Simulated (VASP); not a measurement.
Here is a VASP 6.6.1 calculation.

Contents of INCAR:

```
PREC = Accurate
ENCUT = 600
EDIFF = 1E-7
ISMEAR = -1
SIGMA = 0.02
LREAL = F
LASPH = T
NELM = 200
ALGO = Normal
ISIF = 3
LWAVE = F
LCHARG = F
GGA = PE
IBRION = 2
NSW = 80
EDIFFG = -0.005
GGA_COMPAT = F
NELMIN = 4
LMAXMIX = 6
```

Contents of KPOINTS:

```
Automatic mesh
0
Gamma
  4 6 4
```

Contents of POSCAR:

```
La3YO6
1.0
    6.0411104200      0.0000000000      0.0000000000
    0.0000000000      3.8852165900      0.0000000000
    0.0000000000      0.0000000000      6.7293925300
La Y O
3 1 6
Direct
    0.7537643200      0.5000000000      0.3333333300
    0.7537643200      0.0000000000      0.8333333400
    0.2462356800      0.5000000000      0.6666666600
    0.2462356800      0.0000000000      0.1666666600
    0.3541093500      0.5000000000      0.3333333300
    0.6458906500      0.0000000000      0.1666666600
    0.0000000000      0.5000000000      0.0000000000
    0.3541093500      0.0000000000      0.8333333400
    0.6458906500      0.5000000000      0.6666666600
    0.0000000000      0.0000000000      0.5000000000
```

Potentials or basis: VASP PAW PBE potentials, release 64 (La, Y_sv, O).

Launch:

```console
$ cat potpaw_PBE.64/La/POTCAR potpaw_PBE.64/Y_sv/POTCAR potpaw_PBE.64/O/POTCAR > POTCAR
$ mpirun -np 1 vasp_std > vasp.out
```

(1) Estimate the relaxed cell.

(2) Estimate the relaxed volume.

(3) What does it give for the space group after relaxing (to 0.1 Å)?

(4) Predict the band gap on the k mesh.

Answers

(1) a = 6.107 Å, b = 3.893 Å, c = 6.694 Å, α = 90.00°, β = 89.61°, γ = 90.00°.

(2) 15.92 Å³/atom.

(3) Pm (No. 6).

(4) 3.84 eV (least direct gap 4.02 eV).

Caveat: spin-orbit coupling is left out, which moves the levels of the heavy elements.

The PBE cell relaxation behind this (10 atoms in its input) took 2.4 h on one MPI rank of Intel Xeon Platinum 8488C (Sapphire Rapids). The host was shared with other jobs, which can slow a run.
